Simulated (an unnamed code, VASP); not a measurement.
**Two plane-wave programs on Ge**

File INCAR:

```
ALGO = Normal
EDIFF = 1E-6
ENCUT = 500
GGA = PE
GGA_COMPAT = False
ISIF = 2
ISMEAR = 0
LASPH = True
LCHARG = True
LELF = True
LREAL = False
LVHAR = True
LWAVE = False
NBANDS = 36
NELM = 120
PREC = Accurate
SIGMA = 0.1
```

File KPOINTS:

```
k-points
0
Gamma
  4 4 4
```

File POSCAR:

```
Ge
1.0
    4.0680474585      0.0000000000      0.0000000000
    0.0000000000      5.7530878882      0.0000000000
    0.0000000000      0.0000000000      4.0804378157
Ge
4
Direct
    0.0000000000      0.0000000000      0.0000000000
    0.5000000000      0.5000000000      0.5000000000
    0.0000000000      0.2500000000      0.5000000000
    0.5000000000      0.7500000000      0.0000000000
```

Input for the unnamed code:

```yaml
crystal:
  lattice:
    - [4.0680474585, 0.0, 0.0]
    - [0.0, 5.7530878882, 0.0]
    - [0.0, 0.0, 4.0804378157]
  atoms:
    - { symbol: Ge, position: [0.0, 0.0, 0.0] }
    - { symbol: Ge, position: [0.5, 0.5, 0.5] }
    - { symbol: Ge, position: [0.0, 0.25, 0.5] }
    - { symbol: Ge, position: [0.5, 0.75, 0.0] }
basis:
  ecutwfc: 420
kpoints:
  mp_grid: { grid: [4, 4, 4] }
hamiltonian:
  xc: pbe
  pseudopotentials: { kind: paw }
scf:
  occupations: { method: gaussian, width: 0.1 }
output:
  forces: true
  stress: true
  eigenvalues: true
```

Alike in both runs: task single point; functional PBE; k mesh 4 × 4 × 4; occupations gaussian, width 0.1 eV; no spin polarisation.

|  | VASP | unnamed code |
| --- | --- | --- |
| version | VASP 6.6.1 | unnamed code |
| potentials or method | VASP PAW PBE potentials, release 64 (Ge_d) | scalar-relativistic, plane waves, PAW |
| plane-wave cutoff (eV) | 500 | 420 |
| valence electrons in the cell | 56 | 56 |

```tsv
	VASP	unnamed code	unnamed code less VASP
gap on the k mesh at the Fermi level (eV)	none	none	-
pressure (GPa)	0.4	0.5	+0.10
traceless stress, the component that is largest in VASP (GPa)	-0.98	-0.98	-0.003
rms of the force components (eV/Å)	0.016	0.016	+0.0001
```

Atom by atom the forces differ by 0.000 eV/Å (rms over components). A gap of «none» marks a metal or a gap that the smearing closes. The functional is the same, so the differences come from potentials, cutoffs and numerics.

The k mesh is coarse, so the values compare programs but aren't converged.

Cost of the runs:

- unnamed code: 0.95 s of wall time on 4 threads of an AMD EPYC 7R43 (Zen 3), started by `dft run input.yaml --threads 4 --pin off --max-ram 10240MiB --backend cpu --events-out ev --progress --plain --runs-dir out`.

Each time is that of a single run on a shared host, so it is rough. A run may also have computed things that aren't shown. The unnamed code was a development build. These times show the scale of the cost.
